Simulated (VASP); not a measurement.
Runs of VASP 6.6.1 on P. The structure is that of space group Pm-3m (No. 221), or close to it. The cells are those of the table. 

| task | cell | k mesh | cutoff (eV) | gap on the mesh (eV) | pressure (GPa) |
| --- | --- | --- | --- | --- | --- |
| single point | a = 2.446 Å, 1 atom | 8 × 8 × 8 | 500 | none | -0.6 |
| single point | a = 2.446 Å, 1 atom | 15 × 15 × 15 | 500 | none | -0.3 |
| single point | a = 2.497, b = 2.497, c = 2.348 Å, 1 atom | 15 × 15 × 15 | 500 | none | 0.2 |
| electric field gradients | a = 2.446 Å, 1 atom | 11 × 11 × 11 | 400 | none | (a) |
| electric field gradients | a = 2.446 Å, 1 atom | 4 × 4 × 4 | 400 | none | -0.2 |
| electric field gradients | a = 2.446 Å, 1 atom | 21 × 21 × 21 | 400 | none | 0.0 |
| electric field gradients | a = 2.497, b = 2.497, c = 2.348 Å, 1 atom | 15 × 15 × 15 | 400 | none | 0.2 |
| relaxation of cell and atoms | relaxed from a = 2.232 Å, 1 atom | 15 × 15 × 15 | 500 | none | 0.0 |
| single point | a = 2.446 Å, 1 atom | 4 × 4 × 4 | 500 | none | -0.2 |
| electric field gradients | a = 2.446 Å, 1 atom | 8 × 8 × 8 | 400 | none | -0.6 |
| single point | a = 2.446 Å, 1 atom | 11 × 11 × 11 | 500 | none | 0.0 |
| single point | a = 2.446 Å, 1 atom | 21 × 21 × 21 | 500 | none | 0.0 |

Alike in all rows: level PBE; potentials or basis VASP PAW PBE potentials, release 64 (P); no spin polarisation; smearing fermi-dirac 0.03 eV.

Q: Fill in the values left out.

A: (a) 0.1.

Caveats: some runs use coarse meshes.

A gap of «none» marks levels without a gap at the run's occupations.

Run times: 12 timed runs behind this took 1.6 to 31 s of wall time each (median 8.4 s), on one MPI rank of Intel Xeon 8259CL. Among them: PBE single point (6 runs), 1.8 to 29 s each; PBE cell relaxation, 31 s. Launch command: `mpirun -np 1 vasp_std > vasp.out`. Each time covers all that its run computed. The hosts were shared, so the times are rough.
